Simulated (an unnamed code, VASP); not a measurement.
## Two plane-wave programs on H4RuCl

```xyz
6
Lattice="3.2502 0.0000 0.0000 0.0000 3.2502 0.0000 0.0000 0.0000 5.6022" Properties=species:S:1:pos:R:3 pbc="T T T"
H     1.6251    0.0000    0.0000
H     0.0000    1.6251    0.0000
H     0.0000    0.0000    1.5518
H     0.0000    0.0000    4.0504
Ru    0.0000    0.0000    0.0000
Cl    1.6251    1.6251    2.8011
```

Change from the starting cell: species swapped into the RbAlF4 type (P4/mmm, No. 123).

Alike in both runs: task relaxation of cell and atoms; functional PBE; k mesh 6 × 6 × 4; occupations gaussian, width 0.1 eV; collinear spin.

|  | VASP | unnamed code |
| --- | --- | --- |
| version | VASP 6.6.1 | unnamed code |
| potentials or method | VASP PAW PBE potentials, release 64 (H, Ru_pv, Cl) | scalar-relativistic, plane waves, PAW |
| plane-wave cutoff (eV) | 600 | 420 |
| valence electrons in the cell | 25 | 27 |

The unnamed code gave:

| Property | Result |
| --- | --- |
| gap on the k mesh at the Fermi level, each at its own relaxed structure (eV) | none |
| net moment per atom (μB) | 0.37 |
| size of the moment on the site where the two differ most (μB) | 1.00 |
| relaxed volume (Å³/atom) | 9.61 |
| relaxed length of the cell vector where the two differ most in proportion (Å) | 4.507 |

Question: Estimate VASP's values.

Answer: gap on the k mesh at the Fermi level, each at its own relaxed structure (eV): none; net moment per atom (μB): 0.00; size of the moment on the site where the two differ most (μB): 0.00; relaxed volume (Å³/atom): 9.32; relaxed length of the cell vector where the two differ most in proportion (Å): 4.426.

The net moments are unlike, so the other rows may belong to different states. Site moments also hang on the region over which each program counts them. A gap of «none» marks a metal or a gap that the smearing closes. VASP's potentials hold 25 valence electrons a cell and the unnamed code's 27, so a difference there can come from the potentials and not from the codes.

Run times:

|  | VASP | unnamed code |
| --- | --- | --- |
| wall time | not given | 56 s |
| run on | 1 core | 1 thread |
| processor | Intel Xeon 8259CL | Arm Neoverse V2 |
| launch command | `mpirun -np 1 vasp_std > vasp.out` | `dft run input.yaml --threads 1 --pin off --max-ram 2560MiB --backend cpu --events-out ev --progress --plain --runs-dir out` |

Each run was timed once on a shared host, so it is rough. The unnamed code's time covers its whole relaxation, of 13 steps. The unnamed code was a development build. These times show the scale of the cost.
